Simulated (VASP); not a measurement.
The system is RbTlS.

```
Rb Tl S
1.0
     4.75194    0.00000    0.00000
    -2.37597    4.11530    0.00000
     0.00000    0.00000    4.60055
Rb Tl S
1 1 1
Cartesian
  0.0000 0.0000 2.3003
  0.0000 2.7435 0.0000
  2.3760 1.3718 0.0000
```

The cell was generated, and may not be a known phase.

| Quantity | Value |
| --- | --- |
| Program | VASP 6.6.1 |
| Task | relaxation of cell and atoms |
| Functional | PBE |
| Potentials or basis | VASP PAW PBE potentials, release 64 (Rb_sv, Tl_d, S) |
| Cutoff | 500 eV |
| k mesh | 4 × 4 × 3 |
| Occupations | gaussian, width 0.15 eV |
| Spin | no spin polarisation |

At the start: pressure 6.2 GPa; volume 29.99 Å³/atom.

Q: Where does the relaxation end?

A: Over 5 steps the energy falls by 120.1 meV/atom and the volume is 36.08 Å³/atom (+20.3 %); space group P-6m2 (No. 187, to 0.1 Å) before and after.

Step by step:
```tsv
step	energy change (eV)	largest force (eV/Å)	pressure (GPa)	volume (Å³)
1	0.0000	0.0000	6.17	89.97
2	-0.3555	0.0000	0.57	105.77
3	-0.3591	0.0000	0.04	108.23
4	-0.3592	0.0000	0.11	107.84
5	-0.3604	0.0000	0.10	108.24
```

Final structure:
```
CELL_PARAMETERS angstrom
5.14502 0.00000 0.00000
-2.57251 4.45572 0.00000
0.00000 0.00000 4.72167
ATOMIC_POSITIONS crystal
Rb 0.00000 0.00000 0.50000
Tl 0.33333 0.66667 0.00000
S 0.66667 0.33333 0.00000
```

Caveat: the k points lie up to 0.44 Å⁻¹ apart in the final cell; the volume moved by over 15 % at a fixed basis, so the end points are rough.

Timing: the PBE cell relaxation behind this (3 atoms in its input) took 55 s of wall time on one MPI rank of Intel Xeon 8481C. Launch command: `mpirun -np 1 vasp_std > vasp.out`. The host was shared with other jobs, which can slow a run.
